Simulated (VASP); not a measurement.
# K (a cell with a defect) in VASP: further runs, part 2 of 2

VASP 6.6.1.

### Step 3. Single point, PBE

The input, INCAR:

```
  PREC = Accurate
  ENCUT = 520
  EDIFF = 1E-6
  ISMEAR = -1
  SIGMA = 0.05
  LREAL = Auto
  LASPH = True
  NELM = 80
  ALGO = Normal
  ISIF = 2
  LWAVE = False
  LCHARG = True
  GGA = PE
  LELF = True
  LVHAR = True
  NBANDS = 90
```

The input, KPOINTS:

```
regular mesh
0
Gamma
  1 1 1
```

The input, POSCAR:

```
K
1.0
   10.4600000000      0.0000000000      0.0000000000
    0.0000000000     10.4600000000      0.0000000000
    0.0000000000      0.0000000000     10.4600000000
K
17
Direct
   -0.0692160612      0.0498279159     -0.1033843212
    0.5244550669      0.0835659656     -0.0767112811
   -0.0265105163      0.5064244742      0.0774952199
    0.1321510516     -0.0578680688      0.5310133843
    0.2822466539      0.1837284895      0.2719216061
    0.5097131931      0.4166921606      0.0763193117
    0.5339961759     -0.0346175908      0.5234034417
    0.8006787763      0.2491491396      0.3468451243
    0.1140248566      0.5052676864      0.3885468451
    0.2685564054      0.8581548757      0.1335850860
    0.2088336520      0.3121892925      0.7662810707
    0.4807361377      0.5373135755      0.4585755258
    0.7036520076      0.7736806883      0.2017304015
    0.7604015296      0.3450860421      0.6874856597
    0.2275239006      0.6642447419      0.8126386233
    0.5721701721      0.6706978967      0.8393499044
    0.8465774379      0.6793021033      0.5614340344
```

Potentials or basis: VASP PAW PBE potentials, release 64 (K_sv).

Started as:

```console
cat potpaw_PBE.64/K_sv/POTCAR > POTCAR
mpirun -np 1 vasp_gam > vasp.out
```

OUTCAR:

```text
PREC = Accurate
   ENCUT = 520
   EDIFF = 1E-6
   ISMEAR = -1
   LREAL = Auto
   LASPH = True
   NELM = 80
   ISIF = 2
   GGA = PE

 ion  position               nearest neighbor table
   1  0.931  0.050  0.897-
   2  0.524  0.084  0.923-
   3  0.973  0.506  0.077-   9 3.57
   4  0.132  0.942  0.531-
   5  0.282  0.184  0.272-  10 3.70
   6  0.510  0.417  0.076-  16 3.69
   7  0.534  0.965  0.523-
   8  0.801  0.249  0.347-  14 3.73
   9  0.114  0.505  0.389-   3 3.57  17 3.80
  10  0.269  0.858  0.134-   5 3.70
  11  0.209  0.312  0.766-  15 3.72
  12  0.481  0.537  0.459-
  13  0.704  0.774  0.202-
  14  0.760  0.345  0.687-   8 3.73
  15  0.228  0.664  0.813-  16 3.62  11 3.72
  16  0.572  0.671  0.839-  15 3.62   6 3.69
  17  0.847  0.679  0.561-   9 3.80

  LATTYP: Found a simple cubic cell.
 ALAT       =    10.4600000000

  Lattice vectors:

 A1 = (  10.4600000000,   0.0000000000,   0.0000000000)
 A2 = (   0.0000000000,  10.4600000000,   0.0000000000)
 A3 = (   0.0000000000,   0.0000000000,  10.4600000000)

Analysis of symmetry for initial positions (statically):
=====================================================================
 Subroutine PRICEL returns:
 Original cell was already a primitive cell.

 Routine SETGRP: Setting up the symmetry group for a
 simple cubic supercell.

 Subroutine GETGRP returns: Found  1 space group operations
 (whereof  1 operations were pure point group operations)
 out of a pool of 48 trial point group operations.

The static configuration has the point symmetry C_1 .

Analysis of symmetry for dynamics (positions and initial velocities):
[... 134 lines left out ...]
   IALGO  =     38    algorithm
   IMIX   =      4    mixing-type and parameters
     AMIX     =   0.40;   BMIX     =  1.00
     AMIX_MAG =   1.60;   BMIX_MAG =  1.00
  volume/ion in A,a.u.               =      67.32       454.30
  Fermi-wavevector in a.u.,A,eV,Ry     =   0.837093  1.581876  9.533934  0.700724
  Thomas-Fermi vector in A             =   1.950926
   LORBIT       =      0    0 simple, 1 ext, 2 COOP (PROOUT), +10 PAW based schemes
   GGA     = PE    functional components
   LHFCALC =     F    Hartree Fock is set to
   AEXX    =    0.0000 exact exchange contribution
   IVDW    =     0    specifies the selected vdW correction
   LEPSILON=     F    determine dielectric tensor
   LRPA    =     F    only Hartree local field effects (RPA)
 non-spin polarized calculation
  energy-cutoff  :      520.00
  volume of cell :     1144.45
 maximum number of plane-waves:     15516
 NGX is ok and might be reduce to    80
   NGX = 39   NGY = 39   NGZ = 39

 number of electron     153.0000003 magnetization

 Free energy of the ion-electron system (eV)
  ---------------------------------------------------
  ext. energy  EPLUGINS =         0.00000000
  ---------------------------------------------------
  free energy    TOTEN  =       -14.36957303 eV

  energy without entropy =      -14.02215161  energy(sigma->0) =      -14.19586232

 E-fermi :   0.4666     XC(G=0):  -5.8445

 val. band max:       -0.5660651491   @ k =   0.0000   0.0000   0.0000
 cond. band min:       0.4751838853   @ k =   0.0000   0.0000   0.0000
 fundamental gap:      1.0412490344
 Fermi energy:         0.4665761943

 k-point     1 :       0.0000    0.0000    0.0000
  band No.  band energies     occupation
      1     -32.1827      2.00000
      2     -32.1797      2.00000
      3     -32.1544      2.00000
      4     -32.1353      2.00000
      5     -32.1335      2.00000
      6     -32.1200      2.00000
[... 80 lines left out ...]
     87       0.7356      0.00918
     88       1.3758      0.00000
 [bands above 88 left out]

------------------------ aborting loop because EDIFF is reached ----------------------------------------

  FORCE on cell =-STRESS in cart. coord.  units (eV):
  Direction    XX          YY          ZZ          XY          YZ          ZX
  --------------------------------------------------------------------------------------
  -------------------------------------------------------------------------------------
  Total        4.3266279      6.0806049      5.9554564      0.9258933      0.7628131     -1.0050297
  in kB        6.0571046      8.5126017      8.3373988      1.2962133      1.0679076     -1.4070011
  external PRESSURE =       7.6357017 kB  Pullay stress =       0.0000000 kB

 VOLUME and BASIS-vectors are now :
 -----------------------------------------------------------------------------
  energy-cutoff  :      520.00
  volume of cell :     1144.45
      direct lattice vectors                 reciprocal lattice vectors
    10.460000000  0.000000000  0.000000000     0.095602294  0.000000000  0.000000000
     0.000000000 10.460000000  0.000000000     0.000000000  0.095602294  0.000000000
     0.000000000  0.000000000 10.460000000     0.000000000  0.000000000  0.095602294

 POSITION                                       TOTAL-FORCE (eV/Angst)
 -----------------------------------------------------------------------------------
      9.73600      0.52120      9.37860         0.038477     -0.157966      0.125458
      5.48580      0.87410      9.65760        -0.023250     -0.152115     -0.049637
     10.18270      5.29720      0.81060        -0.155435     -0.061233     -0.347891
      1.38230      9.85470      5.55440        -0.099768      0.049032      0.040882
      2.95230      1.92180      2.84430        -0.023578      0.162178     -0.013250
      5.33160      4.35860      0.79830        -0.014071      0.048609      0.114416
[... 9 lines left out ...]
      5.98490      7.01550      8.77960         0.276618      0.226626     -0.066219
      8.85520      7.10550      5.87260         0.034305      0.201662      0.111153
 -----------------------------------------------------------------------------------
    total drift:                               -0.001409     -0.000958     -0.003776

  FREE ENERGIE OF THE ION-ELECTRON SYSTEM (eV)
  ---------------------------------------------------
  free  energy   TOTEN  =       -14.3695730279 eV

  energy  without entropy=      -14.0221516079  energy(sigma->0) =      -14.19586232
```

stdout:

```text
POSCAR found type information on POSCAR K
 POSCAR found :  1 types and      17 ions
 scaLAPACK will be used
 LDA part: xc-table for (Slater+PW92), standard interpolation
 POSCAR, INCAR and KPOINTS ok, starting setup
 FFT: planning ... GRIDC
 FFT: planning ... GRID_SOFT
 FFT: planning ... GRID
 WAVECAR not read
 entering main loop
```

It took 2.4 min on 1 thread of Intel Xeon Platinum 8375C at 2.90GHz (Ice Lake), shared host; peak memory 0.84 GiB.

Results:

```yaml
Free_energy: -14.3696 eV
Pressure: 0.8 GPa
Largest_force: 0.386 eV/Å
```

Forces in eV/Å, atoms in the order of the input:
```
K    0.038 -0.158  0.125
K   -0.023 -0.152 -0.050
K   -0.155 -0.061 -0.348
K   -0.100  0.049  0.041
K   -0.024  0.162 -0.013
K   -0.014  0.049  0.114
K    0.015  0.064  0.044
K    0.004 -0.196 -0.258
K    0.119  0.075  0.220
K   -0.037 -0.263  0.078
K    0.076 -0.230 -0.109
K   -0.031 -0.016  0.028
K    0.073  0.158 -0.027
K    0.008 -0.126  0.259
K   -0.260  0.216 -0.149
K    0.277  0.227 -0.066
K    0.034  0.202  0.111
```

Stress tensor (GPa, compression positive):
```
 0.61  0.13 -0.14
 0.13  0.85  0.11
-0.14  0.11  0.83
```

Caveat: the k points lie up to 0.60 Å⁻¹ apart.

### Step 4. Single point, PBE

The input, INCAR:

```
PREC = Accurate ; ENCUT = 520
EDIFF = 1E-6 ; ISMEAR = -1
SIGMA = 0.05 ; LREAL = Auto
LASPH = T ; NELM = 80
ALGO = Normal ; ISIF = 2
LWAVE = F ; LCHARG = T
GGA = PE ; LELF = T
LVHAR = T ; NBANDS = 90
```

KPOINTS is that of step 3.

The input, POSCAR:

```
K
1.0
   10.4600000000      0.0000000000      0.0000000000
    0.0000000000     10.4600000000      0.0000000000
    0.0000000000      0.0000000000     10.4600000000
K
17
Direct
   -0.0866539197     -0.0072275335     -0.1121988528
    0.5317112811      0.0789866157     -0.1268929254
   -0.1628489484      0.4429923518      0.0005449331
    0.1781835564     -0.0844550669      0.5709655832
    0.2693499044      0.1550860421      0.2877915870
    0.5257934990      0.3562045889      0.1723900574
    0.5584034417     -0.0096080306      0.5133460803
    0.9120076482      0.1387476099      0.3620172084
    0.1499235182      0.6200669216      0.3016539197
    0.2422466539      0.8683747610      0.0747705545
    0.2517782027      0.2581261950      0.7467973231
    0.4873040153      0.6141778203      0.4693212237
    0.8269311663      0.8626768642      0.2047227533
    0.7410229446      0.3602103250      0.6974378585
    0.0799043977      0.6229349904      0.7749330784
    0.5413862333      0.6973135755      0.9090535373
    0.8235659656      0.7682409178      0.6498661568
```

Started as:

```console
cat potpaw_PBE.64/K_sv/POTCAR > POTCAR
mpirun -np 1 vasp_gam > vasp.out
```

It took 2.2 min on 1 thread of Intel Xeon Platinum 8375C at 2.90GHz (Ice Lake), shared host; peak memory 0.89 GiB.

The run converged. Its results:

- Free energy: -13.4643 eV
- Pressure: 1.0 GPa
- Largest force: 0.613 eV/Å

Forces in eV/Å, atoms in the order of the input:
```
K    0.165  0.435  0.051
K    0.074 -0.015  0.257
K    0.323  0.009  0.463
K    0.099  0.005  0.024
K   -0.036  0.173  0.021
K    0.083  0.057 -0.028
K   -0.029  0.201 -0.193
K   -0.083  0.422  0.197
K   -0.247 -0.327  0.087
K    0.040  0.056 -0.145
K   -0.147  0.217 -0.057
K    0.040 -0.099  0.061
K   -0.260 -0.464 -0.021
K   -0.096 -0.133 -0.473
K    0.493 -0.300  0.207
K   -0.090 -0.192 -0.023
K   -0.329 -0.045 -0.428
```

Stress tensor (GPa, compression positive):
```
1.14 0.14 0.00
0.14 1.08 0.00
0.00 0.00 0.83
```

Levels at points of the mesh, in eV from the Fermi level:
```csv
k point,band 73,band 74,band 75,band 76,band 77,band 78
"(0.00, 0.00, 0.00)",-1.11,-1.07,-1.03,0.01,0.03,0.05
```

Caveat: the k points lie up to 0.60 Å⁻¹ apart.

### Step 5. Single point, PBE

The input, INCAR:

```
ALGO = Normal ; EDIFF = 1E-6
ENCUT = 520 ; GGA = PE
ISIF = 2 ; ISMEAR = -1
LASPH = True ; LCHARG = True
LELF = True ; LREAL = Auto
LVHAR = True ; LWAVE = False
NBANDS = 90 ; NELM = 60
PREC = Accurate ; SIGMA = 0.05
```

The input, KPOINTS:

```
k-points
0
Gamma
  1 1 1
```

The input, POSCAR:

```
K
1.0
   10.4600000000      0.0000000000      0.0000000000
    0.0000000000     10.4600000000      0.0000000000
    0.0000000000      0.0000000000     10.4600000000
K
17
Direct
   -0.0121223709      0.1315391969     -0.1124665392
    0.5576195029      0.0860516252     -0.0088910134
   -0.1572753346      0.3653728489      0.0528202677
    0.2634034417     -0.1331453155      0.6357074570
    0.2398852772      0.2955353728      0.2554110899
    0.6004588910      0.3949235182      0.3099617591
    0.5571892925      0.0015965583      0.3304302103
    0.9375525813      0.1991395793      0.4444072658
    0.0860420650      0.5594072658      0.3035564054
    0.2326481836      0.9060133843      0.0681644359
    0.3143116635      0.2721510516      0.6869598470
    0.4675525813      0.6191204589      0.4895411090
    0.7990439771      0.7528871893      0.1610516252
    0.6676768642      0.2872275335      0.6196080306
    0.0257743786      0.5021032505      0.7188718929
    0.5216347992      0.6319120459      0.9299808795
    0.7686233270      0.8709942639      0.6113957935
```

Started as:

```console
cat potpaw_PBE.64/K_sv/POTCAR > POTCAR
mpirun -np 1 vasp_gam > vasp.out
```

It took 2.5 min on 1 thread of Intel Xeon Platinum 8375C at 2.90GHz (Ice Lake), shared host; peak memory 0.89 GiB.

It converged, with:

| Item | Value |
| --- | --- |
| Free energy | -13.5449 eV |
| Pressure | 1.0 GPa |
| Largest force | 0.649 eV/Å |

Forces on the atoms (eV/Å):
```
K    0.097 -0.407 -0.202
K    0.038  0.062 -0.370
K   -0.089  0.218  0.034
K   -0.168  0.191  0.064
K    0.330 -0.487 -0.276
K    0.096 -0.025 -0.466
K   -0.186 -0.027  0.179
K    0.280 -0.299 -0.182
K   -0.153  0.546  0.209
K   -0.078 -0.205  0.145
K   -0.052 -0.043  0.014
K   -0.115  0.217  0.109
K    0.078  0.201 -0.032
K    0.015  0.040  0.595
K   -0.077  0.313  0.039
K   -0.133 -0.118 -0.081
K    0.116 -0.179  0.219
```

Stress tensor (GPa, compression positive):
```
 1.11 -0.34 -0.15
-0.34  1.09  0.09
-0.15  0.09  0.81
```

Levels at points of the mesh, in eV from the Fermi level:
```
           k point  band 72  band 73  band 74  band 75  band 76  band 77  band 78  band 79
(0.00, 0.00, 0.00)    -1.18    -1.13    -1.06    -0.99     0.01     0.03     0.04     0.08
```

Caveat: the k points lie up to 0.60 Å⁻¹ apart.
